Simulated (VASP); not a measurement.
Input of a VASP 6.6.1 run:

The input INCAR:

```
PREC = Accurate
ENCUT = 600
EDIFF = 1E-6
ISMEAR = 0
SIGMA = 0.05
LREAL = False
LASPH = True
NELM = 120
ALGO = Normal
ISIF = 2
LWAVE = False
LCHARG = True
GGA = PE
IVDW = 13
LELF = True
LVHAR = True
NBANDS = 16
GGA_COMPAT = False
```

The input KPOINTS:

```
regular mesh
0
Gamma
  8 8 6
```

POSCAR

```
AlN
1.0
    3.1107606290      0.0000000000      0.0000000000
   -1.5553803145      2.6939977298      0.0000000000
    0.0000000000      0.0000000000      4.9787706144
Al N
2 2
Direct
    0.3333333333      0.6666666667      0.0015708995
    0.6666666667      0.3333333333      0.5015708995
    0.3333333333      0.6666666667      0.3834291005
    0.6666666667      0.3333333333      0.8834291005
```

Potentials or basis: VASP PAW PBE potentials, release 64 (Al, N).

Launch:

```sh
$ cat potpaw_PBE.64/Al/POTCAR potpaw_PBE.64/N/POTCAR > POTCAR
$ mpirun -np 1 vasp_std > vasp.out
```

Problem. Estimate the band gap on the k mesh.

Solution. 4.21 eV.

Problem. What does it give for the dispersion energy per atom?

Solution. -0.307 eV.

Problem. Estimate the pressure.

Solution. -1.0 GPa.

Stress tensor (GPa, compression positive):
```
-1.09  0.00  0.00
 0.00 -1.09  0.00
 0.00  0.00 -0.81
```

**Measured values to compare with.**

From “Structural and optical properties of self-assembled AlN nanowires grown on SiO2/Si substrates by molecular beam epitaxy”, 2024, arxiv:2402.00216, for a bulk crystal of AlN at 0 K: band gap 6.0343 eV (an exciton energy, a little under the gap).

Against the measured gap of AlN, 6.0343 eV (an exciton energy, a little under the gap; 0 K; quoted in “Structural and optical properties of self-assembled AlN nanowires grown on SiO2/Si substrates by molecular beam epitaxy”, 2024, arxiv:2402.00216), the calculated 4.21 eV is off by -1.82 eV. 2 values of this kind are on record (6.034 to 6.0343 eV); this one was drawn at random. The value is that of PBE+D4 on a finite k mesh, which can miss the band edges, without temperature or zero-point motion. Semilocal functionals fall short of measured gaps as a rule.

Timing: the PBE+D4 single point behind this (4 atoms in its input) took 61 s on one MPI rank of Intel Xeon 8259CL. The host was shared, so the time is rough.
